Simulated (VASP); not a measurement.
Write the native input for VASP 6.6.1 that does the following.

```
Task                   : relaxation of cell and atoms
Functional             : r2SCAN
Potentials or basis    : VASP PAW PBE potentials, release 64 (Ni, Cl)
Cutoff                 : 660 eV
k mesh                 : 5 × 5 × 5
Occupations            : fermi-dirac, width 0.1 eV
Spin                   : no spin polarisation
Hubbard terms          : Ni d U = 2.0 eV
Dipole correction      : no
Further INCAR settings : ALGO = Normal; EDIFF = 1e-07; IBRION = 2; EDIFFG = -0.01; NSW = 60; ISIF = 3
```

NiCl:

```
Ni Cl
1.0
     3.31054    0.00000    0.00000
     0.00000    3.31054    0.00000
     0.00000    0.00000    3.31054
Ni Cl
1 1
Direct
  0.50000 0.50000 0.50000
  0.00000 0.00000 0.00000
```

The input as run:

POSCAR

```
NiCl
1.0
    3.3105420000      0.0000000000      0.0000000000
    0.0000000000      3.3105420000      0.0000000000
    0.0000000000      0.0000000000      3.3105420000
Ni Cl
1 1
Direct
    0.5000000000      0.5000000000      0.5000000000
    0.0000000000      0.0000000000      0.0000000000
```

INCAR.step1

```
ALGO = Normal ; EDIFF = 1E-5
EDIFFG = -0.005 ; ENCUT = 660
GGA = PE ; GGA_COMPAT = F
IBRION = 2 ; ISIF = 3
ISMEAR = -1 ; LASPH = T
LCHARG = F ; LDAU = T
LDAUJ = 0 0 ; LDAUL = 2 -1
LDAUTYPE = 2 ; LDAUU = 2 0
LMAXMIX = 4 ; LREAL = F
LWAVE = T ; NELM = 200
NELMIN = 4 ; NSW = 100
PREC = Accurate ; SIGMA = 0.1
```

INCAR.step2

```
ALGO = Normal ; EDIFF = 1E-7
EDIFFG = -0.01 ; ENCUT = 660
GGA_COMPAT = F ; IBRION = 2
ISIF = 3 ; ISMEAR = -1
ISTART = 1 ; LASPH = T
LCHARG = F ; LDAU = T
LDAUJ = 0 0 ; LDAUL = 2 -1
LDAUPRINT = 1 ; LDAUTYPE = 2
LDAUU = 2 0 ; LMAXMIX = 4
LMIXTAU = T ; LREAL = F
LWAVE = F ; METAGGA = R2SCAN
NELM = 200 ; NELMIN = 4
NSW = 60 ; PREC = Accurate
SIGMA = 0.1
```

KPOINTS

```
k-points
0
Gamma
  5 5 5
```

Potentials or basis: VASP PAW PBE potentials, release 64 (Ni, Cl).

Command:

```bash
$ cat potpaw_PBE.64/Ni/POTCAR potpaw_PBE.64/Cl/POTCAR > POTCAR
$ cp INCAR.step1 INCAR
$ mpirun -np 1 vasp_std > vasp.out
$ cp INCAR.step2 INCAR
$ mpirun -np 1 vasp_std > vasp.out
```

Results of the run:

```yaml
Relaxed_volume: 14.20 Å³/atom
Relaxed_cell: a = 3.051 Å, b = 3.051 Å, c = 3.051 Å, α = 90.00°, β = 90.00°, γ = 90.00°
Space_group_after_relaxing_to_0.1_Å: Pm-3m (No. 221)
Energy_gained_by_relaxing: 164.7 meV/atom
Ionic_steps: 4
Pressure_after_relaxing: 0.1 GPa
Band_gap_on_the_k_mesh: zero (an odd number of electrons rules out a gap without spin polarisation)
```

Caveat: the k points lie up to 0.41 Å⁻¹ apart in the final cell, too coarse for converged energies and pressures of a metal; the volume moved by over 15 % at a fixed basis, so the end points are rough; the PAW data sets were made with another functional, which shifts forces and pressure a little; an odd number of electrons without spin polarisation forces a metal; a magnetic or distorted state may lie lower; the run has no spin polarisation; U without spin polarisation on a metal has little footing.

Run time: 4.3 min on 1 thread of Intel Xeon 8259CL, with other jobs on the host, peak memory 0.17 GiB.
